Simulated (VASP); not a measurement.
A run of VASP 6.6.1 is set up as follows.

Contents of INCAR:

```
  ALGO = Normal
  EDIFF = 1E-6
  ENCUT = 600
  GGA = CA
  GGA_COMPAT = False
  ISIF = 2
  ISMEAR = -1
  LASPH = True
  LCHARG = True
  LELF = True
  LREAL = False
  LVHAR = True
  LWAVE = False
  NBANDS = 21
  NELM = 120
  PREC = Accurate
  SIGMA = 0.02
```

File KPOINTS:

```
k-points
0
Gamma
  6 6 4
```

POSCAR

```
MgSnSb2
1.0
    4.6286143573      0.0000000000      0.0000000000
   -2.3143071787      4.0084976178      0.0000000000
    0.0000000000      0.0000000000      7.5251847826
Mg Sn Sb
1 1 2
Direct
    0.3333333333      0.6666666667     -0.0294816799
    0.6666666667      0.3333333333      0.5242701676
    0.3333333333      0.6666666667      0.3635509170
    0.6666666667      0.3333333333      0.8916605953
```

Potentials or basis: VASP PAW LDA potentials, release 64 (Mg, Sn_d, Sb).

Launch:

```console
$ cat potpaw_LDA.64/Mg/POTCAR potpaw_LDA.64/Sn_d/POTCAR potpaw_LDA.64/Sb/POTCAR > POTCAR
$ mpirun -np 1 vasp_std > vasp.out
```

Problem. Predict the pressure.

Solution. -1.6 GPa.

Problem. What does it give for the band gap on the k mesh?

Solution. Zero (bands 13 and 14 overlap by 0.24 eV).

Problem. What does it give for the largest force?

Solution. 0.058 eV/Å.

Stress tensor (GPa, compression positive):
```
-1.58  0.00  0.00
 0.00 -1.58  0.00
 0.00  0.00 -1.71
```

Caveat: spin-orbit coupling is left out, which moves the levels of the heavy elements.

Timing: the LDA single point behind this (4 atoms in its input) took 47 s of wall time on one MPI rank of Intel Xeon 6975P-C (Granite Rapids). The host was shared with other jobs, which can slow a run.
